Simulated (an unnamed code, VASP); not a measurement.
## BN: VASP beside the unnamed code

File INCAR:

```
PREC = Accurate
ENCUT = 520
EDIFF = 1E-7
ISMEAR = 0
SIGMA = 0.05
LREAL = False
LASPH = True
NELM = 100
ALGO = Normal
ISIF = 2
LWAVE = False
LCHARG = True
GGA = PE
LELF = True
LVHAR = True
NBANDS = 36
```

Contents of KPOINTS:

```
Automatic mesh
0
Gamma
  10 10 2
```

Contents of POSCAR:

```
BN
1.0
    1.8130010000     -1.8130010000      0.0000000000
    1.8130010000      0.0000000000     -1.8130010000
   10.7161056151     10.7161056151     10.7161056151
B N
6 6
Direct
    0.6666666667      0.6666666667      0.0422736144
    0.0000000000      0.0000000000      0.6062225790
    0.3333333333      0.3333333333      0.1550634073
    0.6666666667      0.6666666667      0.3806429932
    0.0000000000      0.0000000000      0.2678532002
    0.3333333333      0.3333333333      0.4934327861
    0.6666666667      0.6666666667      0.2960506485
    1.0000000000      1.0000000000      0.1832608556
    0.3333333333      0.3333333333      0.4088404414
    0.6666666667      0.6666666667      0.6344200273
    0.0000000000      0.0000000000      0.5216302343
    0.3333333333      0.3333333333      0.0704710626
```

Input for the unnamed code:

```yaml
crystal:
  lattice:
    - [1.813001, -1.813001, 0.0]
    - [1.813001, 0.0, -1.813001]
    - [10.7161056151, 10.7161056151, 10.7161056151]
  atoms:
    - { symbol: B, position: [0.6666666667, 0.6666666667, 0.0422736144] }
    - { symbol: B, position: [0.0, 0.0, 0.606222579] }
    - { symbol: B, position: [0.3333333333, 0.3333333333, 0.1550634073] }
    - { symbol: B, position: [0.6666666667, 0.6666666667, 0.3806429932] }
    - { symbol: B, position: [0.0, 0.0, 0.2678532002] }
    - { symbol: B, position: [0.3333333333, 0.3333333333, 0.4934327861] }
    - { symbol: "N", position: [0.6666666667, 0.6666666667, 0.2960506485] }
    - { symbol: "N", position: [1.0, 1.0, 0.1832608556] }
    - { symbol: "N", position: [0.3333333333, 0.3333333333, 0.4088404414] }
    - { symbol: "N", position: [0.6666666667, 0.6666666667, 0.6344200273] }
    - { symbol: "N", position: [0.0, 0.0, 0.5216302343] }
    - { symbol: "N", position: [0.3333333333, 0.3333333333, 0.0704710626] }
basis:
  ecutwfc: 420
kpoints:
  mp_grid: { grid: [10, 10, 2] }
hamiltonian:
  xc: pbe
scf:
  occupations: { method: gaussian, width: 0.05 }
output:
  forces: true
  stress: true
  eigenvalues: true
```

Alike in both runs: task single point; functional PBE; k mesh 10 × 10 × 2; occupations gaussian, width 0.05 eV; no spin polarisation.

```csv
,VASP,unnamed code
version,VASP 6.6.1,unnamed code
potentials or method,"VASP PAW PBE potentials, release 64 (B, N)","scalar-relativistic, plane waves, PAW"
plane-wave cutoff (eV),520,420
valence electrons in the cell,48,48
```

VASP gave:

* gap on the k mesh at the Fermi level (eV): none
* rms of the force components (eV/Å): 0.813

Task: Which values does the unnamed code return?

Result: gap on the k mesh at the Fermi level (eV): none; rms of the force components (eV/Å): 0.808.

Atom by atom the forces differ by 0.006 eV/Å (rms over components). A gap of «none» marks a metal or a gap that the smearing closes.

How long it took:

- unnamed code: 12 s of wall time on 2 threads of an AMD EPYC 7R43 (Zen 3), started by `dft run input.yaml --threads 2 --pin off --max-ram 5120MiB --backend cpu --events-out ev --progress --plain --runs-dir out`.

Each run was timed once on a host shared with other jobs, which can slow it. A time includes anything else that the run computed. The unnamed code was a development build. These times show the scale of the cost.
